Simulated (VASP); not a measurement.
Crystal: SiC.

```
CELL_PARAMETERS angstrom
0.00000 2.17805 2.17805
2.17805 0.00000 2.17805
2.17805 2.17805 0.00000
ATOMIC_POSITIONS crystal
Si 0.00000 0.00000 0.00000
C 0.25000 0.25000 0.25000
```

Base run:

- Program: VASP 6.6.1
- Functional: HSE06
- Potentials or basis: VASP PAW PBE potentials, release 64 (Si, C)
- Cutoff: 520 eV
- k mesh: 6 × 6 × 6
- Occupations: gaussian, width 0.01 eV
- Spin: no spin polarisation

Its results: band gap on the k mesh 2.23 eV (least direct gap 5.73 eV); pressure -1.5 GPa.

Question: After a change of settings the same cell gave: band gap on the k mesh 1.72 eV (least direct gap 5.06 eV); pressure -0.1 GPa. Which change was it?
A. functional from HSE06 to r2SCAN; further incar settings from ALGO = Normal; EDIFF = 1e-06; NBANDS = 11 to ALGO = Normal; EDIFF = 1e-07; NBANDS = 11
B. functional from HSE06 to PBE; k mesh from 6 × 6 × 6 to 10 × 10 × 10
C. functional from HSE06 to PBE0

Answer: A.

Caveats: the PAW data sets were made with another functional, which shifts forces and pressure a little.

Wall times with 2 atoms in the input: PBE single point, 13 s; r2SCAN single point, 29 s; PBE0 single point, 8.4 min; HSE06 single point, 9.6 min. They ran on one MPI rank of Intel Xeon Platinum 8375C (Ice Lake). Launch command: `mpirun -np 1 vasp_std > vasp.out`. This isn't a like-for-like benchmark. The hosts were shared, so the times are rough.
